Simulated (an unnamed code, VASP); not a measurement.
**Ir3O2: VASP beside the unnamed code**

```
Ir O
1.0
     3.42444    0.00000    0.00000
    -1.71222    2.96565    0.00000
     0.00000    0.00000    5.32787
Ir O
3 2
Direct
  0.00000 0.00000 0.00000
  0.33333 0.66667 0.64500
  0.66667 0.33333 0.35500
  0.33333 0.66667 0.24500
  0.66667 0.33333 0.75500
```

Alike in both runs: task relaxation of cell and atoms; functional PBE; k mesh 6 × 6 × 4; occupations gaussian, width 0.1 eV; no spin polarisation.

```csv
,VASP,unnamed code
version,VASP 6.6.1,unnamed code
potentials or method,"VASP PAW PBE potentials, release 64 (Ir, O), cutoff 600 eV","scalar-relativistic, plane waves, PAW"
valence electrons in the cell,39,63
```

```csv
,VASP,unnamed code,unnamed code less VASP
"gap on the k mesh at the Fermi level, each at its own relaxed structure (eV)",none,none,-
relaxed volume (Å³/atom),13.21,13.11,-0.098
relaxed cell length with the largest relative difference (Å),6.645,5.635,-1.0106
```

A gap of «none» marks a metal or a gap that the smearing closes. One of these differences is far larger than is usual between the two programs; its cause wasn't traced. VASP's potentials hold 39 valence electrons a cell and the unnamed code's 63, so a difference there can come from the potentials and not from the codes.

Spin-orbit coupling is off throughout. Noted on VASP's run: the volume moved by over 15 %.

Run times:

- unnamed code: 61 s of wall time on 1 thread of an AMD EPYC 7R43 (Zen 3), started by `dft run input.yaml --threads 1 --pin off --max-ram 2560MiB --backend cpu --events-out ev --progress --plain --runs-dir out`.

Each time is that of a single run on a host shared with other jobs, which can slow it. The unnamed code's time covers its whole relaxation, of 15 steps. The unnamed code was a development build. These times show the scale of the cost.
